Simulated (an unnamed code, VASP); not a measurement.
**HfO2 in VASP and in the unnamed code**

```xyz
6
Lattice="3.5768 0.0000 0.0000 0.0000 3.5768 0.0000 0.0000 0.0000 5.2027" Properties=species:S:1:pos:R:3 pbc="T T T"
Hf    1.7884    1.7921    2.6013
Hf    0.0000   -0.0037    0.0000
O     0.0000    1.7839    3.6219
O     1.7884    0.0045    4.1821
O     1.7884   -0.1200    1.5808
O     0.0000    1.9084    1.0206
```

Change from the starting cell: mode 17 (675.9 1/cm) frozen in, largest displacement -0.120 Å.

Alike in both runs: task single point; functional r2SCAN; k mesh 6 × 6 × 6; occupations gaussian, width 0.05 eV; no spin polarisation.

```csv
,VASP,unnamed code
version,VASP 6.6.1,unnamed code
potentials or method,"VASP PAW PBE potentials, release 64 (Hf_pv, O)","scalar-relativistic, plane waves, PAW"
plane-wave cutoff (eV),520,500
valence electrons in the cell,44,76
```

The unnamed code gave:

```
gap on the k mesh at the Fermi level (eV)                     : 5.24
least direct gap on the mesh (eV)                             : 5.31
pressure (GPa)                                                : 2.5
traceless stress, the component that is largest in VASP (GPa) : -6.13
rms of the force components (eV/Å)                            : 1.170
```

Question: What did VASP give for the same quantities?

Answer: gap on the k mesh at the Fermi level (eV): 5.21; least direct gap on the mesh (eV): 5.28; pressure (GPa): -1.0; traceless stress, the component that is largest in VASP (GPa): -5.82; rms of the force components (eV/Å): 1.157.

VASP's potentials were made for PBE, not for r2SCAN. Atom by atom the forces differ by 0.033 eV/Å (rms over components). VASP's potentials hold 44 valence electrons a cell and the unnamed code's 76, so a difference there can come from the potentials and not from the codes.

Neither program's run includes spin-orbit coupling.

How long it took:

- unnamed code: 14 s of wall time on 2 threads of an Intel Xeon Platinum 8375C (Ice Lake), started by `dft run input.yaml --threads 2 --pin off --max-ram 5120MiB --backend cpu --events-out ev --progress --plain --runs-dir out`.

Each run was timed once on a host shared with other jobs, which can slow it. A time includes anything else that the run computed. The unnamed code was a development build. These times show the scale of the cost.
